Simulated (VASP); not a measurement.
# Gd (P6_3/mmc) in VASP: a series of runs

Gd is run at these levels: PBE, BLYP; tasks: single point.

Program: VASP 6.6.1. These are calculated values, not measurements. Logs are shortened: lines on timing, memory, paths and dates and some standing lists are left out, and cuts for length are marked.

**1. The cell of the first run**

Symmetry: P6_3/mmc, No. 194, hexagonal system. Conventional cell: a = 3.707 Å, b = 3.707 Å, c = 5.896 Å, α = 90.00°, β = 90.00°, γ = 120.00°. Within 4.8 Å of Gd (site symmetry -6m2) lie 12 Gd at 3.64 to 3.71 Å.

**2. Single point, PBE, collinear spin, ferromagnetic start (35.09 Å³/atom)**

Input file INCAR:

```
SYSTEM = Gd
PREC = Accurate ; ENCUT = 520
EDIFF = 1E-7 ; ISMEAR = -1
SIGMA = 0.05 ; LREAL = .FALSE.
LASPH = .TRUE. ; NELM = 150
ALGO = Normal ; ISIF = 2
LWAVE = .FALSE. ; LCHARG = .FALSE.
ISPIN = 2 ; MAGMOM = 7 7
LORBIT = 11 ; LMAXMIX = 6
GGA = PE ; NBANDS = 29
```

Input file KPOINTS:

```
regular mesh
0
G
  8 8 5
  0 0 0
```

Input file POSCAR:

```
Gd
1.0
    3.7073122223      0.0000000000      0.0000000000
   -1.8536561112      3.2106265643      0.0000000000
    0.0000000000      0.0000000000      5.8960131069
Gd
2
Direct
    0.6666666667      0.3333333333      0.7500000000
    0.3333333333      0.6666666667      0.2500000000
```

Potentials or basis: VASP PAW PBE potentials, release 64 (Gd).

On the command line:

```console
> cat potpaw_PBE.64/Gd/POTCAR > POTCAR
> mpirun -np 1 vasp_std > vasp.out
```

OUTCAR:

```text
SYSTEM = Gd
   PREC = Accurate
   ENCUT = 520
   EDIFF = 1E-7
   ISMEAR = -1
   LREAL = .FALSE.
   LASPH = .TRUE.
   NELM = 150
   ISIF = 2
   ISPIN = 2
   LORBIT = 11
   GGA = PE

 ion  position               nearest neighbor table
   1  0.667  0.333  0.750-
   2  0.333  0.667  0.250-

  LATTYP: Found a hexagonal cell.
 ALAT       =     3.7073122223
 C/A-ratio  =     1.5903740374

  Lattice vectors:

 A1 = (   3.7073122223,   0.0000000000,   0.0000000000)
 A2 = (  -1.8536561112,   3.2106265643,   0.0000000000)
 A3 = (   0.0000000000,   0.0000000000,   5.8960131069)

Analysis of symmetry for initial positions (statically):
=====================================================================
 Subroutine PRICEL returns:
 Original cell was already a primitive cell.

 Routine SETGRP: Setting up the symmetry group for a
 hexagonal supercell.

 Subroutine GETGRP returns: Found 24 space group operations
 (whereof 12 operations were pure point group operations)
 out of a pool of 24 trial point group operations.

The static configuration has the point symmetry D_3d.
 The point group associated with its full space group is D_6h.

Analysis of symmetry for dynamics (positions and initial velocities):
=====================================================================
 Subroutine PRICEL returns:
 Original cell was already a primitive cell.

 Routine SETGRP: Setting up the symmetry group for a
 hexagonal supercell.

 Subroutine GETGRP returns: Found 24 space group operations
 (whereof 12 operations were pure point group operations)
 out of a pool of 24 trial point group operations.

The dynamic configuration has the point symmetry D_3d.
 The point group associated with its full space group is D_6h.

Analysis of structural, dynamic, and magnetic symmetry:
=====================================================================
 Subroutine PRICEL returns:
 Original cell was already a primitive cell.

 Routine SETGRP: Setting up the symmetry group for a
 hexagonal supercell.

 Subroutine GETGRP returns: Found 24 space group operations
 (whereof 12 operations were pure point group operations)
 out of a pool of 24 trial point group operations.

The overall configuration has the point symmetry D_3d.
 The point group associated with its full space group is D_6h.

 Subroutine INISYM returns: Found 24 space group operations
 (whereof 12 operations are pure point group operations),
 and found     1 'primitive' translations

----------------------------------------------------------------------------------------

                                     Primitive cell

  volume of cell :      70.1790

  direct lattice vectors                    reciprocal lattice vectors
     3.707312222  0.000000000  0.000000000     0.269737195  0.155732842  0.000000000
    -1.853656111  3.210626564  0.000000000     0.000000000  0.311465684  0.000000000
     0.000000000  0.000000000  5.896013107     0.000000000  0.000000000  0.169606136

  length of vectors
     3.707312222  3.707312222  5.896013107     0.311465684  0.311465684  0.169606136

  position of ions in fractional coordinates (direct lattice)
     0.666666667  0.333333333  0.750000000
     0.333333333  0.666666667  0.250000000

  ion indices of the primitive-cell ions
   primitive index   ion index
                 1           1
                 2           2

----------------------------------------------------------------------------------------

 KPOINTS: regular mesh

Automatic generation of k-mesh.
 Grid dimensions read from file:
 generate k-points for:    8    8    5

 Generating k-lattice:

  Cartesian coordinates                     Fractional coordinates (reciprocal lattice)
     0.033717149  0.019466605  0.000000000     0.125000000  0.000000000  0.000000000
     0.000000000  0.038933211  0.000000000     0.000000000  0.125000000  0.000000000
     0.000000000  0.000000000  0.033921227     0.000000000  0.000000000  0.200000000

  Length of vectors
     0.038933211  0.038933211  0.033921227

  Shift w.r.t. Gamma in fractional coordinates (k-lattice)
     0.000000000  0.000000000  0.000000000

 Subroutine IBZKPT returns following result:
 ===========================================

 Found     30 irreducible k-points:

 Following reciprocal coordinates:
            Coordinates               Weight
  0.000000  0.000000  0.000000      1.000000
  0.125000 -0.000000  0.000000      6.000000
  0.250000 -0.000000  0.000000      6.000000
  0.375000  0.000000  0.000000      6.000000
  0.500000 -0.000000  0.000000      3.000000
  0.125000  0.125000  0.000000      6.000000
[... 16 lines left out ...]
  0.250000 -0.000000  0.400000     12.000000
  0.375000  0.000000  0.400000     12.000000
 [... further k-points ...]
   k-points           NKPTS =     30   k-points in BZ     NKDIM =     30   number of bands    NBANDS=     29
   number of dos      NEDOS =    301   number of ions     NIONS =      2
   total plane-waves  NPLWV =  37632
   dimension x,y,z NGX =    28 NGY =   28 NGZ =   48
   dimension x,y,z NGXF=    56 NGYF=   56 NGZF=   96
   ions per type =               2
   NGX,Y,Z   is equivalent  to a cutoff of  12.56, 12.56, 13.53 a.u.
   NGXF,Y,Z  is equivalent  to a cutoff of  25.11, 25.11, 27.07 a.u.
 SYSTEM =  Gd
   PREC   = accura    normal or accurate (medium, high low for compatibility)
   ISTART =      0    job   : 0-new  1-cont  2-samecut
   ICHARG =      2    charge: 1-file 2-atom 10-const
   ISPIN  =      2    spin polarized calculation?
   LNONCOLLINEAR =      F non collinear calculations
   LSORBIT =      F    spin-orbit coupling
   LASPH  =      T    aspherical Exc in radial PAW
   ENCUT  =  520.0 eV  38.22 Ry    6.18 a.u.   6.89  6.89 10.96*2*pi/ulx,y,z
   NELM   =    150;   NELMIN=  2; NELMDL= -5     # of ELM steps
   EDIFF  = 0.1E-06   stopping-criterion for ELM
   LREAL  =      F    real-space projection
   EDIFFG = 0.1E-05   stopping-criterion for IOM
   NSW    =      0    number of steps for IOM
   IBRION =     -1    ionic relax: 0-MD 1-quasi-New 2-CG
   NFREE  =      0    steps in history (QN), initial steepest desc. (CG)
   ISIF   =      2    stress and relaxation
   ISYM   =      2    0-nonsym 1-usesym 2-fastsym
   POTIM  = 0.5000    time-step for ionic-motion
   TEBEG  =    0.0;   TEEND  =   0.0 temperature during run
   PSTRESS=    0.0 pullay stress
   NELECT =      36.0000    total number of electrons
   NUPDOWN=      -1.0000    fix difference up-down
   EMIN   =  10.00;   EMAX   =-10.00  energy-range for DOS
   EFERMI =   0.00;   METHOD = LEGACY
   ISMEAR =    -1;   SIGMA  =   0.05  broadening in eV -4-tet -1-fermi 0-gaus
   EFERMI_NEDOS =   21; number of points for ismear=-14 and -15
   IALGO  =     38    algorithm
   IMIX   =      4    mixing-type and parameters
     AMIX     =   0.40;   BMIX     =  1.00
     AMIX_MAG =   1.60;   BMIX_MAG =  1.00
  volume/ion in A,a.u.               =      35.09       236.80
  Fermi-wavevector in a.u.,A,eV,Ry     =   1.310509  2.476502 23.367091  1.717433
  Thomas-Fermi vector in A             =   2.441034
   LORBIT       =     11    0 simple, 1 ext, 2 COOP (PROOUT), +10 PAW based schemes
   GGA     = PE    functional components
   LHFCALC =     F    Hartree Fock is set to
   AEXX    =    0.0000 exact exchange contribution
   IVDW    =     0    specifies the selected vdW correction
   LEPSILON=     F    determine dielectric tensor
   LRPA    =     F    only Hartree local field effects (RPA)
 spin polarized calculation
  energy-cutoff  :      520.00
  volume of cell :       70.18
 maximum number of plane-waves:      1898
 NGX is ok and might be reduce to    28

 number of electron      35.9999996 magnetization      15.2630513

 Free energy of the ion-electron system (eV)
  ---------------------------------------------------
  ext. energy  EPLUGINS =         0.00000000
  ---------------------------------------------------
  free energy    TOTEN  =       -23.41367843 eV

  energy without entropy =      -23.38375130  energy(sigma->0) =      -23.39871486

 E-fermi :   2.6987     XC(G=0):  -9.7156

 val. band max:        2.6824310061   @ k =   0.5000  -0.0000   0.2000
 cond. band min:       2.7215611624   @ k =   0.2500   0.2500   0.0000
 fundamental gap:      0.0391301563
 Fermi energy:         2.6987008026

 spin component 1

 k-point     1 :       0.0000    0.0000    0.0000
  band No.  band energies     occupation
      1     -42.7026      1.00000
      2     -42.6493      1.00000
      3     -20.3762      1.00000
      4     -19.8680      1.00000
      5     -19.8680      1.00000
      6     -19.7792      1.00000
[... 21 lines left out ...]
     28       4.1427      0.00000
     29       4.5671      0.00000
[... 705 lines left out ...]
 k-point    24 :       0.3750    0.0000    0.4000
  band No.  band energies     occupation
      1     -42.6560      1.00000
      2     -42.6480      1.00000
      3     -20.2864      1.00000
      4     -20.2430      1.00000
      5     -19.9665      1.00000
      6     -19.9272      1.00000
[... 21 lines left out ...]
     28       3.8175      0.00000
     29       4.6788      0.00000

 [... further k-points ...]

 spin component 2

 k-point     1 :       0.0000    0.0000    0.0000
  band No.  band energies     occupation
      1     -39.4642      1.00000
      2     -39.3967      1.00000
      3     -18.1213      1.00000
      4     -17.4968      1.00000
      5     -17.4968      1.00000
      6     -17.3916      1.00000
[... 21 lines left out ...]
     28       5.3212      0.00000
     29       5.7545      0.00000
[... 705 lines left out ...]
 k-point    24 :       0.3750    0.0000    0.4000
  band No.  band energies     occupation
      1     -39.4051      1.00000
      2     -39.3949      1.00000
      3     -18.0094      1.00000
      4     -17.9568      1.00000
      5     -17.6215      1.00000
      6     -17.5701      1.00000
[... 21 lines left out ...]
     28       4.9614      0.00000
     29       5.7888      0.00000

 [... further k-points ...]
[... 5 lines left out ...]
  --------------------------------------------------------------------------------------
  -------------------------------------------------------------------------------------
  Total       -0.6479928     -0.6479928     -0.5054022      0.0000000      0.0000000      0.0000000
  in kB      -14.7935817    -14.7935817    -11.5382602      0.0000000      0.0000000      0.0000000
  external PRESSURE =     -13.7084746 kB  Pullay stress =       0.0000000 kB

 VOLUME and BASIS-vectors are now :
 -----------------------------------------------------------------------------
  energy-cutoff  :      520.00
  volume of cell :       70.18
      direct lattice vectors                 reciprocal lattice vectors
     3.707312222  0.000000000  0.000000000     0.269737195  0.155732842  0.000000000
    -1.853656111  3.210626564  0.000000000     0.000000000  0.311465684  0.000000000
     0.000000000  0.000000000  5.896013107     0.000000000  0.000000000  0.169606136

 POSITION                                       TOTAL-FORCE (eV/Angst)
 -----------------------------------------------------------------------------------
      1.85366      1.07021      4.42201        -0.000000      0.000000     -0.000000
     -0.00000      2.14042      1.47400         0.000000     -0.000000      0.000000
 -----------------------------------------------------------------------------------
    total drift:                               -0.000000      0.000000     -0.000000

  FREE ENERGIE OF THE ION-ELECTRON SYSTEM (eV)
  ---------------------------------------------------
  free  energy   TOTEN  =       -23.4136784252 eV

  energy  without entropy=      -23.3837512960  energy(sigma->0) =      -23.39871486

 total charge

# of ion       s       p       d       f       tot
--------------------------------------------------
    1        2.070   5.570   0.539   6.990  15.170
    2        2.070   5.570   0.539   6.990  15.170
--------------------------------------------------
tot          4.141  11.140   1.078  13.981  30.340

 magnetization (x)

# of ion       s       p       d       f       tot
--------------------------------------------------
    1        0.003  -0.053   0.214   6.816   6.979
    2        0.003  -0.053   0.214   6.816   6.979
--------------------------------------------------
tot          0.006  -0.107   0.428  13.631  13.958
```

Run time: 7.7 min. Hardware: 1 thread of Intel Xeon Platinum 8259CL at 2.50GHz (Skylake/Cascade Lake), shared host; peak memory 0.28 GiB.

Results:

| Property | Result |
| --- | --- |
| Free energy | -23.4137 eV |
| Pressure | -1.4 GPa |
| Net moment | 15.26 μB per cell |
| Site moments | Gd +6.98 μB |
| Valence electrons inside the program's atomic spheres | Gd 15.17 |

Stress tensor (GPa, compression positive):
```
-1.48  0.00  0.00
 0.00 -1.48  0.00
 0.00  0.00 -1.15
```

Caveat: spin-orbit coupling is left out, which moves the levels of the heavy elements; semilocal functionals describe open f shells poorly, which spoils levels, moments and volumes. The state reached can hang on the start; a lower one may exist.

**3. Single point, PBE, collinear spin, ferromagnetic start (33.77 Å³/atom)**

This run uses another cell than the first one, of 33.77 Å³/atom.

Input file INCAR:

```
SYSTEM = Gd
  PREC = Accurate
  ENCUT = 520
  EDIFF = 1E-6
  ISMEAR = -1
  SIGMA = 0.05
  LREAL = .FALSE.
  LASPH = .TRUE.
  NELM = 150
  ALGO = Normal
  ISIF = 2
  LWAVE = .FALSE.
  LCHARG = .FALSE.
  ISPIN = 2
  MAGMOM = 7 7
  LORBIT = 11
  LMAXMIX = 6
  GGA = PE
  NBANDS = 29
```

KPOINTS is that of step 2.

Input file POSCAR:

```
Gd
1.0
    3.6600801720      0.0000000000      0.0000000000
   -1.8300400860      3.1697224088      0.0000000000
    0.0000000000      0.0000000000      5.8208964803
Gd
2
Direct
    0.6666666667      0.3333333333      0.7500000000
    0.3333333333      0.6666666667      0.2500000000
```

Potentials or basis: VASP PAW PBE potentials, release 64 (Gd).

On the command line:

```console
> cat potpaw_PBE.64/Gd/POTCAR > POTCAR
> mpirun -np 1 vasp_std > vasp.out
```

It took 7.9 min on 1 thread of Intel Xeon Platinum 8259CL at 2.50GHz (Skylake/Cascade Lake), shared host; peak memory 0.27 GiB.

The run converged. Its results:

```
Free energy                                           : -23.4252 eV
Pressure                                              : -0.3 GPa
Net moment                                            : 15.25 μB per cell
Site moments                                          : Gd +6.99 μB
Valence electrons inside the program's atomic spheres : Gd 15.18
```

Stress tensor (GPa, compression positive):
```
-0.39  0.00  0.00
 0.00 -0.39  0.00
 0.00  0.00 -0.06
```

Levels at points of the mesh, in eV from the Fermi level:
Spin up:
| k point | band 24 | band 25 | band 26 | band 27 | band 28 | band 29 |
| --- | --- | --- | --- | --- | --- | --- |
| (0.00, 0.00, 0.00) | -2.46 | 0.97 | 1.32 | 1.32 | 1.48 | 1.93 |
| (0.50, 0.00, 0.00) | -1.70 | -1.26 | -0.15 | 1.06 | 1.06 | 1.74 |
Spin down:
```tsv
k point	band 8	band 9	band 10	band 11	band 12	band 13
(0.00, 0.00, 0.00)	-19.98	-4.15	-1.41	0.32	0.35	0.40
(0.50, 0.00, 0.00)	-20.08	-1.06	-0.87	-0.56	0.35	0.41
```

Caveat: spin-orbit coupling is left out, which moves the levels of the heavy elements; semilocal functionals describe open f shells poorly, which spoils levels, moments and volumes. The state reached can hang on the start; a lower one may exist.

(Continued in part 2 of 2.)
